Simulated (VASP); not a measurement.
# Ge2N (P6_3/mmc) in VASP: notebook

Ge2N is run at these levels: PBE; tasks: single point.

Everything below comes from runs of VASP 6.6.1. Logs are shortened: lines on timing, memory, paths and dates and some standing lists are left out, and cuts for length are marked.

### Step 1. The cell of the first run

The structure is hexagonal, space group P6_3/mmc (No. 194). Conventional cell: a = 4.375 Å, b = 4.375 Å, c = 5.254 Å, α = 90.00°, β = 90.00°, γ = 120.00°. Ge (site symmetry -6m2) has 5 N at 2.53 to 2.63 Å and 6 Ge at 2.85 Å within 3.3 Å. Ge (site symmetry -3m) has 8 Ge at 2.63 to 2.85 Å and 6 N at 2.85 Å within 3.5 Å. Within 3.3 Å of N (site symmetry -6m2) lie 11 Ge at 2.53 to 2.85 Å.

The cell was generated, and may not be a known phase.

### Step 2. Single point, PBE

Input file INCAR:

```
SYSTEM = Ge2N
ALGO = Normal
EDIFF = 1E-6
ENCUT = 520
GGA = PE
ISIF = 2
ISMEAR = 0
LASPH = .TRUE.
LCHARG = .FALSE.
LREAL = .FALSE.
LWAVE = .FALSE.
NBANDS = 42
NELM = 100
PREC = Accurate
SIGMA = 0.1
```

Input file KPOINTS:

```
k-points
0
G
  6 6 4
  0 0 0
```

Input file POSCAR:

```
Ge2N
1.0
    4.3749072904      0.0000000000      0.0000000000
   -2.1874536452      3.7887808527      0.0000000000
    0.0000000000      0.0000000000      5.2535354232
Ge N
4 2
Direct
    0.3333333333      0.6666666667      0.2500000000
    0.6666666667      0.3333333333      0.7500000000
    0.0000000000      0.0000000000      0.0000000000
    0.0000000000      0.0000000000      0.5000000000
    0.3333333333      0.6666666667      0.7500000000
    0.6666666667      0.3333333333      0.2500000000
```

Potentials or basis: VASP PAW PBE potentials, release 64 (Ge_d, N).

On the command line:

```
$ cat potpaw_PBE.64/Ge_d/POTCAR potpaw_PBE.64/N/POTCAR > POTCAR
$ mpirun -np 1 vasp_std > vasp.out
```

OUTCAR:

```text
SYSTEM = Ge2N
   EDIFF = 1E-6
   ENCUT = 520
   GGA = PE
   ISIF = 2
   ISMEAR = 0
   LASPH = .TRUE.
   LREAL = .FALSE.
   NELM = 100
   PREC = Accurate

 ion  position               nearest neighbor table
   1  0.333  0.667  0.250-   3 2.85   4 2.85   3 2.85   4 2.85   3 2.85   4 2.85
   2  0.667  0.333  0.750-   3 2.85   4 2.85   3 2.85   4 2.85   3 2.85   4 2.85
   3  0.000  0.000  0.000-   4 2.63   4 2.63   1 2.85   2 2.85   2 2.85   1 2.85   2 2.85   1 2.85

   4  0.000  0.000  0.500-   3 2.63   3 2.63   1 2.85   2 2.85   2 2.85   1 2.85   2 2.85   1 2.85

   5  0.333  0.667  0.750-
   6  0.667  0.333  0.250-

  LATTYP: Found a hexagonal cell.
 ALAT       =     4.3749072904
 C/A-ratio  =     1.2008335433

  Lattice vectors:

 A1 = (   4.3749072904,   0.0000000000,   0.0000000000)
 A2 = (  -2.1874536452,   3.7887808527,   0.0000000000)
 A3 = (   0.0000000000,   0.0000000000,   5.2535354232)

Analysis of symmetry for initial positions (statically):
=====================================================================
 Subroutine PRICEL returns:
 Original cell was already a primitive cell.

 Routine SETGRP: Setting up the symmetry group for a
 hexagonal supercell.

 Subroutine GETGRP returns: Found 24 space group operations
 (whereof 12 operations were pure point group operations)
 out of a pool of 24 trial point group operations.

The static configuration has the point symmetry D_3d.
 The point group associated with its full space group is D_6h.

Analysis of symmetry for dynamics (positions and initial velocities):
=====================================================================
 Subroutine PRICEL returns:
 Original cell was already a primitive cell.

 Routine SETGRP: Setting up the symmetry group for a
 hexagonal supercell.

 Subroutine GETGRP returns: Found 24 space group operations
 (whereof 12 operations were pure point group operations)
 out of a pool of 24 trial point group operations.

The dynamic configuration has the point symmetry D_3d.
 The point group associated with its full space group is D_6h.

 Subroutine INISYM returns: Found 24 space group operations
 (whereof 12 operations are pure point group operations),
 and found     1 'primitive' translations

----------------------------------------------------------------------------------------

                                     Primitive cell

  volume of cell :      87.0803

  direct lattice vectors                    reciprocal lattice vectors
     4.374907290  0.000000000  0.000000000     0.228576272  0.131968572  0.000000000
    -2.187453645  3.788780853  0.000000000     0.000000000  0.263937145  0.000000000
     0.000000000  0.000000000  5.253535423     0.000000000  0.000000000  0.190348007

  length of vectors
     4.374907290  4.374907290  5.253535423     0.263937145  0.263937145  0.190348007

  position of ions in fractional coordinates (direct lattice)
     0.333333333  0.666666667  0.250000000
     0.666666667  0.333333333  0.750000000
     0.000000000  0.000000000  0.000000000
     0.000000000  0.000000000  0.500000000
     0.333333333  0.666666667  0.750000000
     0.666666667  0.333333333  0.250000000

  ion indices of the primitive-cell ions
   primitive index   ion index
                 1           1
                 2           2
                 3           3
                 4           4
                 5           5
                 6           6

----------------------------------------------------------------------------------------

 KPOINTS: k-points

Automatic generation of k-mesh.
 Grid dimensions read from file:
 generate k-points for:    6    6    4

 Generating k-lattice:

  Cartesian coordinates                     Fractional coordinates (reciprocal lattice)
     0.038096045  0.021994762  0.000000000     0.166666667  0.000000000  0.000000000
     0.000000000  0.043989524  0.000000000     0.000000000  0.166666667  0.000000000
     0.000000000  0.000000000  0.047587002     0.000000000  0.000000000  0.250000000

  Length of vectors
     0.043989524  0.043989524  0.047587002

  Shift w.r.t. Gamma in fractional coordinates (k-lattice)
     0.000000000  0.000000000  0.000000000

 Subroutine IBZKPT returns following result:
 ===========================================

 Found     21 irreducible k-points:

 Following reciprocal coordinates:
            Coordinates               Weight
  0.000000  0.000000  0.000000      1.000000
  0.166667  0.000000  0.000000      6.000000
  0.333333  0.000000  0.000000      6.000000
  0.500000  0.000000  0.000000      3.000000
  0.166667  0.166667  0.000000      6.000000
  0.333333  0.166667  0.000000     12.000000
[... 13 lines left out ...]
  0.333333  0.166667  0.500000     12.000000
  0.333333  0.333333  0.500000      2.000000
   k-points           NKPTS =     21   k-points in BZ     NKDIM =     21   number of bands    NBANDS=     42
   number of dos      NEDOS =    301   number of ions     NIONS =      6
   total plane-waves  NPLWV =  51840
   dimension x,y,z NGX =    36 NGY =   36 NGZ =   40
   dimension x,y,z NGXF=    72 NGYF=   72 NGZF=   80
   ions per type =               4   2
   NGX,Y,Z   is equivalent  to a cutoff of  13.68, 13.68, 12.66 a.u.
   NGXF,Y,Z  is equivalent  to a cutoff of  27.36, 27.36, 25.32 a.u.
 SYSTEM =  Ge2N
   PREC   = accura    normal or accurate (medium, high low for compatibility)
   ISTART =      0    job   : 0-new  1-cont  2-samecut
   ICHARG =      2    charge: 1-file 2-atom 10-const
   ISPIN  =      1    spin polarized calculation?
   LNONCOLLINEAR =      F non collinear calculations
   LSORBIT =      F    spin-orbit coupling
   LASPH  =      T    aspherical Exc in radial PAW
   ENCUT  =  520.0 eV  38.22 Ry    6.18 a.u.   8.13  8.13  9.77*2*pi/ulx,y,z
   NELM   =    100;   NELMIN=  2; NELMDL= -5     # of ELM steps
   EDIFF  = 0.1E-05   stopping-criterion for ELM
   LREAL  =      F    real-space projection
   EDIFFG = 0.1E-04   stopping-criterion for IOM
   NSW    =      0    number of steps for IOM
   IBRION =     -1    ionic relax: 0-MD 1-quasi-New 2-CG
   NFREE  =      0    steps in history (QN), initial steepest desc. (CG)
   ISIF   =      2    stress and relaxation
   ISYM   =      2    0-nonsym 1-usesym 2-fastsym
   POTIM  = 0.5000    time-step for ionic-motion
   TEBEG  =    0.0;   TEEND  =   0.0 temperature during run
   PSTRESS=    0.0 pullay stress
   NELECT =      66.0000    total number of electrons
   NUPDOWN=      -1.0000    fix difference up-down
   EMIN   =  10.00;   EMAX   =-10.00  energy-range for DOS
   EFERMI =   0.00;   METHOD = LEGACY
   ISMEAR =     0;   SIGMA  =   0.10  broadening in eV -4-tet -1-fermi 0-gaus
   EFERMI_NEDOS =   21; number of points for ismear=-14 and -15
   IALGO  =     38    algorithm
   IMIX   =      4    mixing-type and parameters
     AMIX     =   0.40;   BMIX     =  1.00
     AMIX_MAG =   1.60;   BMIX_MAG =  1.00
  volume/ion in A,a.u.               =      14.51        97.94
  Fermi-wavevector in a.u.,A,eV,Ry     =   1.492621  2.820644 30.312647  2.227917
  Thomas-Fermi vector in A             =   2.605125
   LORBIT       =      0    0 simple, 1 ext, 2 COOP (PROOUT), +10 PAW based schemes
   GGA     = PE    functional components
   LHFCALC =     F    Hartree Fock is set to
   AEXX    =    0.0000 exact exchange contribution
   IVDW    =     0    specifies the selected vdW correction
   LEPSILON=     F    determine dielectric tensor
   LRPA    =     F    only Hartree local field effects (RPA)
 non-spin polarized calculation
 Gauss-broadening in eV      SIGMA  =   0.10
  energy-cutoff  :      520.00
  volume of cell :       87.08
 maximum number of plane-waves:      2360
 NGX is ok and might be reduce to    36

 number of electron      66.0000003 magnetization

 Free energy of the ion-electron system (eV)
  ---------------------------------------------------
  ext. energy  EPLUGINS =         0.00000000
  ---------------------------------------------------
  free energy    TOTEN  =       -27.52930628 eV

  energy without entropy =      -27.51732966  energy(sigma->0) =      -27.52331797

 E-fermi :   6.8976     XC(G=0): -11.6660

 val. band max:        6.8080482942   @ k =   0.3333   0.3333   0.0000
 cond. band min:       6.9306063664   @ k =   0.3333   0.3333   0.2500
 fundamental gap:      0.1225580722
 Fermi energy:         6.8975953957

 k-point     1 :       0.0000    0.0000    0.0000
  band No.  band energies     occupation
      1     -18.2702      2.00000
      2     -18.2199      2.00000
      3     -18.2199      2.00000
      4     -18.2068      2.00000
      5     -18.2068      2.00000
      6     -18.1731      2.00000
[... 34 lines left out ...]
     41      12.6629      0.00000
     42      13.7565      0.00000

 k-point     2 :       0.1667    0.0000    0.0000
  band No.  band energies     occupation
      1     -18.2692      2.00000
      2     -18.2188      2.00000
      3     -18.2164      2.00000
      4     -18.2022      2.00000
      5     -18.1978      2.00000
      6     -18.1768      2.00000
[... 34 lines left out ...]
     41      12.9559      0.00000
     42      13.8571      0.00000

 k-point     3 :       0.3333    0.0000    0.0000
  band No.  band energies     occupation
      1     -18.2672      2.00000
      2     -18.2185      2.00000
      3     -18.2083      2.00000
      4     -18.1923      2.00000
      5     -18.1836      2.00000
      6     -18.1773      2.00000
[... 34 lines left out ...]
     41      12.5350      0.00000
     42      13.9509      0.00000

 k-point     4 :       0.5000    0.0000    0.0000
  band No.  band energies     occupation
      1     -18.2662      2.00000
      2     -18.2191      2.00000
      3     -18.2041      2.00000
      4     -18.1867      2.00000
      5     -18.1860      2.00000
      6     -18.1683      2.00000
[... 709 lines left out ...]
     41      12.5831      0.00000
     42      12.5831      0.00000

 k-point    20 :       0.3333    0.1667    0.5000
  band No.  band energies     occupation
      1     -18.1972      2.00000
      2     -18.1972      2.00000
      3     -18.1833      2.00000
      4     -18.1833      2.00000
      5     -18.1441      2.00000
      6     -18.1441      2.00000
[... 34 lines left out ...]
     41      12.0772      0.00000
     42      12.0772      0.00000

 k-point    21 :       0.3333    0.3333    0.5000
  band No.  band energies     occupation
      1     -18.1934      2.00000
      2     -18.1934      2.00000
      3     -18.1839      2.00000
      4     -18.1839      2.00000
      5     -18.1417      2.00000
      6     -18.1417      2.00000
[... 34 lines left out ...]
     41      12.2439      0.00000
     42      12.2439      0.00000

------------------------ aborting loop because EDIFF is reached ----------------------------------------

  FORCE on cell =-STRESS in cart. coord.  units (eV):
  Direction    XX          YY          ZZ          XY          YZ          ZX
  --------------------------------------------------------------------------------------
  -------------------------------------------------------------------------------------
  Total        0.0121449      0.0121449      0.0175776      0.0000000     -0.0000000      0.0000000
  in kB        0.2234512      0.2234512      0.3234083      0.0000000     -0.0000000      0.0000000
  external PRESSURE =       0.2567702 kB  Pullay stress =       0.0000000 kB

 VOLUME and BASIS-vectors are now :
 -----------------------------------------------------------------------------
  energy-cutoff  :      520.00
  volume of cell :       87.08
      direct lattice vectors                 reciprocal lattice vectors
     4.374907290  0.000000000  0.000000000     0.228576272  0.131968572  0.000000000
    -2.187453645  3.788780853  0.000000000     0.000000000  0.263937145  0.000000000
     0.000000000  0.000000000  5.253535423     0.000000000  0.000000000  0.190348007

 POSITION                                       TOTAL-FORCE (eV/Angst)
 -----------------------------------------------------------------------------------
     -0.00000      2.52585      1.31338        -0.000000     -0.000000      0.000000
      2.18745      1.26293      3.94015         0.000000     -0.000000      0.000000
      0.00000      0.00000      0.00000         0.000000      0.000000      0.000000
      0.00000      0.00000      2.62677         0.000000      0.000000      0.000000
     -0.00000      2.52585      3.94015        -0.000000      0.000000      0.000000
      2.18745      1.26293      1.31338         0.000000      0.000000      0.000000
 -----------------------------------------------------------------------------------
    total drift:                               -0.000000     -0.000000     -0.000000

  FREE ENERGIE OF THE ION-ELECTRON SYSTEM (eV)
  ---------------------------------------------------
  free  energy   TOTEN  =       -27.5293062808 eV

  energy  without entropy=      -27.5173296636  energy(sigma->0) =      -27.52331797
```

Wall time 75 s (1 thread of Intel Xeon Platinum 8259CL at 2.50GHz (Skylake/Cascade Lake), shared host); peak memory 0.24 GiB.

What came out:

```yaml
Free_energy: -27.5293 eV
Pressure: 0.0 GPa
Band_gap_on_the_k_mesh: zero (bands 33 and 34 overlap by 2.19 eV)
```

Levels at points of the mesh, in eV from the Fermi level:
```
           k point  band 31  band 32  band 33  band 34  band 35  band 36
(0.00, 0.00, 0.00)    -1.95    -1.54    -1.54    -1.20    -1.14     1.64
(0.50, 0.00, 0.00)    -2.53    -0.28     0.31     1.09     1.74     2.09
(0.00, 0.00, 0.50)    -2.27    -2.27    -1.62    -1.62    -1.62    -1.62
(0.50, 0.00, 0.50)    -0.38    -0.38     0.32     0.32     1.52     1.52
```

### Step 3. Single point, PBE

This run uses another cell than the first one, of 17.43 Å³/atom.

Input file INCAR:

```
PREC = Accurate ; ENCUT = 520
EDIFF = 1E-6 ; ISMEAR = 0
SIGMA = 0.1 ; LREAL = False
LASPH = True ; NELM = 100
ALGO = Normal ; ISIF = 2
LWAVE = False ; LCHARG = False
GGA = PE ; NBANDS = 42
```

Input file KPOINTS:

```
Automatic mesh
0
Gamma
  6 6 4
```

Input file POSCAR:

```
Ge2N
1.0
    4.4261156000      0.0000000000      0.0000000000
   -2.2130578000      3.8331285500      0.0000000000
    0.0000000000      0.0000000000      6.1632035000
Ge N
4 2
Direct
    0.3333333300      0.6666666700      0.2500000000
    0.6666666700      0.3333333300      0.7500000000
    0.0000000000      0.0000000000      0.0000000000
    0.0000000000      0.0000000000      0.5000000000
    0.3333333300      0.6666666700      0.7500000000
    0.6666666700      0.3333333300      0.2500000000
```

Potentials or basis: VASP PAW PBE potentials, release 64 (Ge_d, N).

On the command line:

```
$ cat potpaw_PBE.64/Ge_d/POTCAR potpaw_PBE.64/N/POTCAR > POTCAR
$ mpirun -np 1 vasp_std > vasp.out
```

Wall time 100 s (1 thread of Intel Xeon Platinum 8259CL at 2.50GHz (Skylake/Cascade Lake), shared host); peak memory 0.26 GiB.

Results (log left out):

| Quantity | Value |
| --- | --- |
| Free energy | -26.7744 eV |
| Pressure | -10.6 GPa |
| Band gap on the k mesh | zero (bands 33 and 34 overlap by 1.93 eV) |

Levels at points of the mesh, in eV from the Fermi level:
```csv
k point,band 31,band 32,band 33,band 34,band 35,band 36
"(0.00, 0.00, 0.00)",-1.26,-1.26,-1.15,-1.13,-0.23,1.68
"(0.50, 0.00, 0.00)",-1.68,-0.08,0.71,0.81,1.46,1.80
"(0.00, 0.00, 0.50)",-2.05,-2.05,-0.77,-0.77,-0.77,-0.77
"(0.50, 0.00, 0.50)",-1.07,-1.07,0.06,0.06,1.23,1.23
```

Caveat: the cell stands under tension.

The gap in the log of VASP goes by the Fermi energy; the results here count the filled bands.